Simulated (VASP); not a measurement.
# As4S (Pm-3m) in VASP: further runs

The runs below take As4S through single point, with PBE.

All numbers are computed with VASP 6.6.1; they aren't measurements. Logs are shortened: lines on timing, memory, paths and dates and some standing lists are left out, and cuts for length are marked.

### 1 The cell of the first run

It takes space group Pm-3m (No. 221, cubic). Conventional cell: a = 4.819 Å, b = 4.819 Å, c = 4.819 Å, α = 90.00°, β = 90.00°, γ = 90.00°. As (site symmetry m-3m) has 12 As at 3.41 Å and 8 S at 4.17 Å within 4.5 Å. As (site symmetry 4/mmm) has 2 S at 2.41 Å within 3.2 Å. Within 3.2 Å of S (site symmetry m-3m) lie 6 As at 2.41 Å.

The cell was generated, and may not be a known phase.

### 2 Single point, PBE

Input file INCAR:

```
PREC     = Accurate       # precision mode
ENCUT    = 500            # plane-wave cutoff, eV
EDIFF    = 1E-6           # SCF threshold, eV
ISMEAR   = 0              # smearing method
SIGMA    = 0.1            # smearing width, eV
LREAL    = F              # projectors in reciprocal space
LASPH    = T              # aspherical terms in the spheres
NELM     = 120            # most SCF steps
ALGO     = Normal         # electronic algorithm
ISIF     = 2              # what is computed and relaxed
LWAVE    = F              # write WAVECAR
LCHARG   = F              # write CHGCAR
GGA      = PE             # functional
NBANDS   = 21             # bands
GGA_COMPAT= F
```

Input file KPOINTS:

```
Automatic mesh
0
Gamma
  4 4 4
```

Input file POSCAR:

```
As4S
1.0
    4.8191056251      0.0000000000      0.0000000000
    0.0000000000      4.8191056251      0.0000000000
    0.0000000000      0.0000000000      4.8191056251
As S
4 1
Direct
    0.0000000000      0.0000000000      0.0000000000
    0.5000000000      0.5000000000      0.0000000000
    0.5000000000      0.0000000000      0.5000000000
    0.0000000000      0.5000000000      0.5000000000
    0.5000000000      0.5000000000      0.5000000000
```

Potentials or basis: VASP PAW PBE potentials, release 64 (As, S).

Command:

```bash
$ cat potpaw_PBE.64/As/POTCAR potpaw_PBE.64/S/POTCAR > POTCAR
$ mpirun -np 1 vasp_std > vasp.out
```

OUTCAR:

```text
PREC = Accurate
   ENCUT = 500
   EDIFF = 1E-6
   ISMEAR = 0
   LREAL = F
   LASPH = T
   NELM = 120
   ISIF = 2
   GGA = PE

 ion  position               nearest neighbor table
   1  0.000  0.000  0.000-
   2  0.500  0.500  0.000-   5 2.41   5 2.41
   3  0.500  0.000  0.500-   5 2.41   5 2.41
   4  0.000  0.500  0.500-   5 2.41   5 2.41
   5  0.500  0.500  0.500-   2 2.41   3 2.41   4 2.41   2 2.41   3 2.41   4 2.41

  LATTYP: Found a simple cubic cell.
 ALAT       =     4.8191056251

  Lattice vectors:

 A1 = (   4.8191056251,   0.0000000000,   0.0000000000)
 A2 = (   0.0000000000,   4.8191056251,   0.0000000000)
 A3 = (   0.0000000000,   0.0000000000,   4.8191056251)

Analysis of symmetry for initial positions (statically):
=====================================================================
 Subroutine PRICEL returns:
 Original cell was already a primitive cell.

 Routine SETGRP: Setting up the symmetry group for a
 simple cubic supercell.

 Subroutine GETGRP returns: Found 48 space group operations
 (whereof 48 operations were pure point group operations)
 out of a pool of 48 trial point group operations.

The static configuration has the point symmetry O_h .

Analysis of symmetry for dynamics (positions and initial velocities):
=====================================================================
 Subroutine PRICEL returns:
 Original cell was already a primitive cell.

 Routine SETGRP: Setting up the symmetry group for a
 simple cubic supercell.

 Subroutine GETGRP returns: Found 48 space group operations
 (whereof 48 operations were pure point group operations)
 out of a pool of 48 trial point group operations.

The dynamic configuration has the point symmetry O_h .

 Subroutine INISYM returns: Found 48 space group operations
 (whereof 48 operations are pure point group operations),
 and found     1 'primitive' translations

----------------------------------------------------------------------------------------

                                     Primitive cell

  volume of cell :     111.9178

  direct lattice vectors                    reciprocal lattice vectors
     4.819105625  0.000000000  0.000000000     0.207507384  0.000000000  0.000000000
     0.000000000  4.819105625  0.000000000     0.000000000  0.207507384  0.000000000
     0.000000000  0.000000000  4.819105625     0.000000000  0.000000000  0.207507384

  length of vectors
     4.819105625  4.819105625  4.819105625     0.207507384  0.207507384  0.207507384

  position of ions in fractional coordinates (direct lattice)
     0.000000000  0.000000000  0.000000000
     0.500000000  0.500000000  0.000000000
     0.500000000  0.000000000  0.500000000
     0.000000000  0.500000000  0.500000000
     0.500000000  0.500000000  0.500000000

  ion indices of the primitive-cell ions
   primitive index   ion index
                 1           1
                 2           2
                 3           3
                 4           4
                 5           5

----------------------------------------------------------------------------------------

 KPOINTS: Automatic mesh

Automatic generation of k-mesh.
 Grid dimensions read from file:
 generate k-points for:    4    4    4

 Generating k-lattice:

  Cartesian coordinates                     Fractional coordinates (reciprocal lattice)
     0.051876846  0.000000000  0.000000000     0.250000000  0.000000000  0.000000000
     0.000000000  0.051876846  0.000000000     0.000000000  0.250000000  0.000000000
     0.000000000  0.000000000  0.051876846     0.000000000  0.000000000  0.250000000

  Length of vectors
     0.051876846  0.051876846  0.051876846

  Shift w.r.t. Gamma in fractional coordinates (k-lattice)
     0.000000000  0.000000000  0.000000000

 Subroutine IBZKPT returns following result:
 ===========================================

 Found     10 irreducible k-points:

 Following reciprocal coordinates:
            Coordinates               Weight
  0.000000  0.000000  0.000000      1.000000
  0.250000  0.000000  0.000000      6.000000
  0.500000  0.000000  0.000000      3.000000
  0.250000  0.250000  0.000000     12.000000
  0.500000  0.250000  0.000000     12.000000
  0.500000  0.500000  0.000000      3.000000
  0.250000  0.250000  0.250000      8.000000
  0.500000  0.250000  0.250000     12.000000
  0.500000  0.500000  0.250000      6.000000
  0.500000  0.500000  0.500000      1.000000
   k-points           NKPTS =     10   k-points in BZ     NKDIM =     10   number of bands    NBANDS=     21
   number of dos      NEDOS =    301   number of ions     NIONS =      5
   total plane-waves  NPLWV =  46656
   dimension x,y,z NGX =    36 NGY =   36 NGZ =   36
   dimension x,y,z NGXF=    72 NGYF=   72 NGZF=   72
   ions per type =               4   1
   NGX,Y,Z   is equivalent  to a cutoff of  12.42, 12.42, 12.42 a.u.
   NGXF,Y,Z  is equivalent  to a cutoff of  24.84, 24.84, 24.84 a.u.
 SYSTEM =  unknown system
   PREC   = accura    normal or accurate (medium, high low for compatibility)
   ISTART =      0    job   : 0-new  1-cont  2-samecut
   ICHARG =      2    charge: 1-file 2-atom 10-const
   ISPIN  =      1    spin polarized calculation?
   LNONCOLLINEAR =      F non collinear calculations
   LSORBIT =      F    spin-orbit coupling
   LASPH  =      T    aspherical Exc in radial PAW
   ENCUT  =  500.0 eV  36.75 Ry    6.06 a.u.   8.79  8.79  8.79*2*pi/ulx,y,z
   NELM   =    120;   NELMIN=  2; NELMDL= -5     # of ELM steps
   EDIFF  = 0.1E-05   stopping-criterion for ELM
   LREAL  =      F    real-space projection
   EDIFFG = 0.1E-04   stopping-criterion for IOM
   NSW    =      0    number of steps for IOM
   IBRION =     -1    ionic relax: 0-MD 1-quasi-New 2-CG
   NFREE  =      0    steps in history (QN), initial steepest desc. (CG)
   ISIF   =      2    stress and relaxation
   ISYM   =      2    0-nonsym 1-usesym 2-fastsym
   POTIM  = 0.5000    time-step for ionic-motion
   TEBEG  =    0.0;   TEEND  =   0.0 temperature during run
   PSTRESS=    0.0 pullay stress
   NELECT =      26.0000    total number of electrons
   NUPDOWN=      -1.0000    fix difference up-down
   EMIN   =  10.00;   EMAX   =-10.00  energy-range for DOS
   EFERMI =   0.00;   METHOD = LEGACY
   ISMEAR =     0;   SIGMA  =   0.10  broadening in eV -4-tet -1-fermi 0-gaus
   EFERMI_NEDOS =   21; number of points for ismear=-14 and -15
   IALGO  =     38    algorithm
   IMIX   =      4    mixing-type and parameters
     AMIX     =   0.40;   BMIX     =  1.00
     AMIX_MAG =   1.60;   BMIX_MAG =  1.00
  volume/ion in A,a.u.               =      22.38       151.05
  Fermi-wavevector in a.u.,A,eV,Ry     =   1.006390  1.901801 13.780255  1.012820
  Thomas-Fermi vector in A             =   2.139129
   LORBIT       =      0    0 simple, 1 ext, 2 COOP (PROOUT), +10 PAW based schemes
   GGA     = PE    functional components
   LHFCALC =     F    Hartree Fock is set to
   AEXX    =    0.0000 exact exchange contribution
   IVDW    =     0    specifies the selected vdW correction
   LEPSILON=     F    determine dielectric tensor
   LRPA    =     F    only Hartree local field effects (RPA)
 non-spin polarized calculation
 Gauss-broadening in eV      SIGMA  =   0.10
  energy-cutoff  :      500.00
  volume of cell :      111.92
 maximum number of plane-waves:      2897
 NGX is ok and might be reduce to    36

 number of electron      26.0000005 magnetization

 Free energy of the ion-electron system (eV)
  ---------------------------------------------------
  ext. energy  EPLUGINS =         0.00000000
  ---------------------------------------------------
  free energy    TOTEN  =       -18.42967590 eV

  energy without entropy =      -18.39754778  energy(sigma->0) =      -18.41361184

 E-fermi :   4.6251     XC(G=0):  -9.8149

 val. band max:        4.4899109474   @ k =   0.5000   0.0000   0.0000
 cond. band min:       4.6323934878   @ k =   0.2500   0.2500   0.2500
 fundamental gap:      0.1424825404
 Fermi energy:         4.6251222080

 k-point     1 :       0.0000    0.0000    0.0000
  band No.  band energies     occupation
      1     -11.6051      2.00000
      2      -6.0170      2.00000
      3      -5.1432      2.00000
      4      -5.1432      2.00000
      5      -2.7394      2.00000
      6      -2.6886      2.00000
[... 13 lines left out ...]
     20       8.7824      0.00000
     21       9.4480      0.00000

 k-point     2 :       0.2500    0.0000    0.0000
  band No.  band energies     occupation
      1     -11.4419      2.00000
      2      -6.6561      2.00000
      3      -5.4593      2.00000
      4      -5.1085      2.00000
      5      -3.5466      2.00000
      6      -2.5651      2.00000
[... 13 lines left out ...]
     20      10.4888      0.00000
     21      10.5303      0.00000

 k-point     3 :       0.5000    0.0000    0.0000
  band No.  band energies     occupation
      1     -11.2462      2.00000
      2      -7.4092      2.00000
      3      -5.0782      2.00000
      4      -5.0728      2.00000
      5      -4.2218      2.00000
      6      -2.4263      2.00000
[... 13 lines left out ...]
     20      11.7167      0.00000
     21      11.7220      0.00000

 k-point     4 :       0.2500    0.2500    0.0000
  band No.  band energies     occupation
      1     -11.2784      2.00000
      2      -6.5435      2.00000
      3      -6.3128      2.00000
      4      -5.2869      2.00000
      5      -4.1735      2.00000
      6      -2.4501      2.00000
[... 13 lines left out ...]
     20      10.2769      0.00000
     21      10.5292      0.00000

 k-point     5 :       0.5000    0.2500    0.0000
  band No.  band energies     occupation
      1     -11.0825      2.00000
      2      -7.2192      2.00000
      3      -6.1301      2.00000
      4      -5.3438      2.00000
      5      -4.5478      2.00000
      6      -2.3223      2.00000
[... 13 lines left out ...]
     20      11.0394      0.00000
     21      11.8107      0.00000

 k-point     6 :       0.5000    0.5000    0.0000
  band No.  band energies     occupation
      1     -10.8864      2.00000
      2      -6.9528      2.00000
      3      -6.9528      2.00000
      4      -5.6912      2.00000
      5      -4.5159      2.00000
      6      -2.2083      2.00000
[... 13 lines left out ...]
     20      11.7594      0.00000
     21      12.3697      0.00000

 k-point     7 :       0.2500    0.2500    0.2500
  band No.  band energies     occupation
      1     -11.1127      2.00000
      2      -6.3332      2.00000
      3      -6.2482      2.00000
      4      -6.2482      2.00000
      5      -4.8845      2.00000
      6      -0.2645      2.00000
[... 13 lines left out ...]
     20       9.2372      0.00000
     21      10.5179      0.00000

 k-point     8 :       0.5000    0.2500    0.2500
  band No.  band energies     occupation
      1     -10.9135      2.00000
      2      -7.0694      2.00000
      3      -6.1802      2.00000
      4      -5.8460      2.00000
      5      -5.4447      2.00000
      6      -0.1465      2.00000
[... 13 lines left out ...]
     20       9.0568      0.00000
     21      11.7133      0.00000

 k-point     9 :       0.5000    0.5000    0.2500
  band No.  band energies     occupation
      1     -10.7093      2.00000
      2      -6.8808      2.00000
      3      -6.8808      2.00000
      4      -5.9311      2.00000
      5      -5.5942      2.00000
      6       0.0873      2.00000
[... 13 lines left out ...]
     20       8.7755      0.00000
     21      12.8695      0.00000

 k-point    10 :       0.5000    0.5000    0.5000
  band No.  band energies     occupation
      1     -10.4925      2.00000
      2      -6.8045      2.00000
      3      -6.8045      2.00000
      4      -6.8045      2.00000
      5      -5.4883      2.00000
      6      -0.0947      2.00000
[... 13 lines left out ...]
     20       6.7605      0.00000
     21      11.8825      0.00000

------------------------ aborting loop because EDIFF is reached ----------------------------------------

  FORCE on cell =-STRESS in cart. coord.  units (eV):
  Direction    XX          YY          ZZ          XY          YZ          ZX
  --------------------------------------------------------------------------------------
  -------------------------------------------------------------------------------------
  Total        0.0799774      0.0799774      0.0799774      0.0000000      0.0000000     -0.0000000
  in kB        1.1449289      1.1449289      1.1449289      0.0000000      0.0000000     -0.0000000
  external PRESSURE =       1.1449289 kB  Pullay stress =       0.0000000 kB

 VOLUME and BASIS-vectors are now :
 -----------------------------------------------------------------------------
  energy-cutoff  :      500.00
  volume of cell :      111.92
      direct lattice vectors                 reciprocal lattice vectors
     4.819105625  0.000000000  0.000000000     0.207507384  0.000000000  0.000000000
     0.000000000  4.819105625  0.000000000     0.000000000  0.207507384  0.000000000
     0.000000000  0.000000000  4.819105625     0.000000000  0.000000000  0.207507384

 POSITION                                       TOTAL-FORCE (eV/Angst)
 -----------------------------------------------------------------------------------
      0.00000      0.00000      0.00000         0.000000      0.000000      0.000000
      2.40955      2.40955      0.00000         0.000000      0.000000      0.000000
      2.40955      0.00000      2.40955         0.000000      0.000000      0.000000
      0.00000      2.40955      2.40955         0.000000      0.000000      0.000000
      2.40955      2.40955      2.40955         0.000000      0.000000      0.000000
 -----------------------------------------------------------------------------------
    total drift:                                0.000000      0.000000      0.000000

  FREE ENERGIE OF THE ION-ELECTRON SYSTEM (eV)
  ---------------------------------------------------
  free  energy   TOTEN  =       -18.4296758970 eV

  energy  without entropy=      -18.3975477768  energy(sigma->0) =      -18.41361184
```

Wall time 30 s (1 thread of Intel Xeon 8481C, shared host); peak memory 0.2 GiB.

Results:

* Free energy: -18.4297 eV
* Pressure: 0.1 GPa
* Band gap on the k mesh: zero (bands 13 and 14 overlap by 1.51 eV)

### 3 Single point, PBE

This run uses another cell than the first one, of 22.04 Å³/atom.

Input file INCAR:

```
SYSTEM = As4S
ALGO = Normal
EDIFF = 1E-6
ENCUT = 500
GGA = PE
GGA_COMPAT = .False.
ISIF = 2
ISMEAR = 0
LASPH = .True.
LCHARG = .False.
LREAL = .False.
LWAVE = .False.
NBANDS = 21
NELM = 120
PREC = Accurate
SIGMA = 0.1
```

Input file KPOINTS:

```
k-points
0
Gamma
  8 8 8
  0 0 0
```

POSCAR, as its differences from that of step 2:

```diff
@@ -2,5 +2,5 @@
 1.0
-    4.8191056251      0.0000000000      0.0000000000
-    0.0000000000      4.8191056251      0.0000000000
-    0.0000000000      0.0000000000      4.8191056251
+    4.7939877228      0.0000000000      0.0000000000
+    0.0000000000      4.7939877228      0.0000000000
+    0.0000000000      0.0000000000      4.7939877228
 As S
```

Potentials or basis: VASP PAW PBE potentials, release 64 (As, S).

Command:

```bash
$ cat potpaw_PBE.64/As/POTCAR potpaw_PBE.64/S/POTCAR > POTCAR
$ mpirun -np 1 vasp_std > vasp.out
```

Wall time 59 s (1 thread of Intel Xeon 8481C, shared host); peak memory 0.24 GiB.

The run converged. Its results:

| Property | Result |
| --- | --- |
| Free energy | -18.6488 eV |
| Pressure | 0.0 GPa |
| Band gap on the k mesh | zero (bands 13 and 14 overlap by 2.13 eV) |

Levels at points of the mesh, in eV from the Fermi level:
```tsv
k point	band 11	band 12	band 13	band 14	band 15	band 16
(0.00, 0.00, 0.00)	-2.00	0.06	0.06	0.06	2.69	2.69
(0.50, 0.00, 0.00)	-1.03	-0.90	-0.13	-0.13	0.23	0.71
(0.50, 0.50, 0.00)	-1.72	-1.52	-1.52	-0.94	-0.41	0.74
(0.50, 0.50, 0.50)	-1.48	-0.35	-0.35	1.58	1.97	1.97
```

The gap in the log of VASP goes by the Fermi energy; the results here count the filled bands.